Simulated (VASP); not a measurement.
# ScAl3N4: single point with LDA

The system is ScAl3N4.

```
Sc Al N
1.0
    -3.15031    0.00000    0.00000
     0.00000    5.50531   -0.00359
     1.57515   -2.74944   -5.02002
Sc Al N
1 3 4
Direct
  0.00412 0.33465 0.00824
  0.49963 0.83591 0.99926
  0.75348 0.41732 0.50695
  0.24556 0.91563 0.49111
  0.80018 0.13074 0.60036
  0.30683 0.64403 0.61365
  0.56856 0.21471 0.13712
  0.05765 0.74302 0.11531
```

This cell differs from its parent crystal: strained cell.

* Program: VASP 6.6.1
* Task: single point
* Functional: LDA
* Potentials or basis: VASP PAW LDA potentials, release 64 (Sc_sv, Al, N)
* Cutoff: 600 eV
* k mesh: 8 × 6 × 8
* Occupations: gaussian, width 0.02 eV
* Spin: no spin polarisation
* Dipole correction: no
* Further INCAR settings: ALGO = Normal; EDIFF = 1e-06; NBANDS = 30

```json
{
  "Pressure": "4.0 GPa",
  "Largest force": "0.080 eV/Å",
  "Band gap on the k mesh": "3.98 eV (least direct gap 4.04 eV)"
}
```

Forces in eV/Å, atoms in the order of the input:
```
Sc   0.000  0.025  0.018
Al   0.000 -0.010  0.012
Al   0.000  0.005 -0.016
Al   0.000 -0.007 -0.006
N    0.000 -0.002  0.050
N    0.000  0.004 -0.005
N    0.000 -0.068 -0.043
N    0.000  0.053 -0.011
```

Stress tensor (GPa, compression positive):
```
4.98 0.00 0.00
0.00 4.70 0.07
0.00 0.07 2.18
```

Levels at points of the mesh, in eV from the valence-band top:
| k point | band 17 | band 18 | band 19 | band 20 | band 21 | band 22 | band 23 | band 24 |
| --- | --- | --- | --- | --- | --- | --- | --- | --- |
| (0.00, 0.00, 0.00) | -0.65 | -0.55 | -0.42 | -0.23 | 3.99 | 4.46 | 4.89 | 5.17 |
| (0.50, 0.00, 0.00) | -1.37 | -0.96 | -0.39 | -0.22 | 4.37 | 4.67 | 5.14 | 6.10 |
| (0.00, 0.50, 0.00) | -0.78 | -0.73 | -0.42 | -0.26 | 4.61 | 5.50 | 5.78 | 5.96 |
| (0.50, 0.50, 0.00) | -1.59 | -1.01 | -0.26 | 0.00 | 4.24 | 4.43 | 4.97 | 5.20 |
| (0.00, 0.00, 0.50) | -0.83 | -0.73 | -0.49 | -0.39 | 4.34 | 4.72 | 5.60 | 5.92 |
| (0.00, 0.50, 0.50) | -1.05 | -1.02 | -0.13 | -0.06 | 4.75 | 5.18 | 5.71 | 5.92 |

It took 4.6 min on 1 thread of Oxide Virtual Turin-like Processor, with other jobs on the host, peak memory 0.4 GiB.

Caveat: the cell differs from its parent crystal (strained cell); the cell stands under pressure. A k mesh can miss the band edges.
